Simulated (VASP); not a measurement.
W3O, 4 atoms in the cell. Symmetry: Pm-3m, No. 221, cubic system. The conventional cell has a = 3.787 Å, b = 3.787 Å, c = 3.787 Å, α = 90.00°, β = 90.00°, γ = 90.00°. Within 3.5 Å of W (site symmetry 4/mmm) lie 8 W at 2.68 Å and 4 O at 2.68 Å. O (site symmetry m-3m) has 12 W at 2.68 Å within 3.5 Å. 

| Property | Result |
| --- | --- |
| Program | VASP 6.6.1 |
| Task | single point |
| Functional | PBE |
| Potentials or basis | VASP PAW PBE potentials, release 64 (W_sv, O) |
| Cutoff | 600 eV |
| k mesh | 6 × 6 × 6 |
| Occupations | gaussian, width 0.1 eV |
| Spin | collinear spin, zero start |
| Starting moments | [0.0, 0.0, 0.0, 0.0] μB |
| Dipole correction | no |
| Further INCAR settings | ALGO = Normal; EDIFF = 1e-06; NBANDS = 36 |

Potentials or basis: VASP PAW PBE potentials, release 64 (W_sv, O).

Run with:

```console
$ cat potpaw_PBE.64/W_sv/POTCAR potpaw_PBE.64/O/POTCAR > POTCAR
$ mpirun -np 1 vasp_std > vasp.out
```

Hardware: 1 thread of Intel Xeon 8481C, with other jobs on the host.

Estimate the wall time of this run.

Run time: 2.3 min on 1 thread of Intel Xeon 8481C, on a shared host, peak memory 0.23 GiB. Counts: scf iterations 15, k points 20.
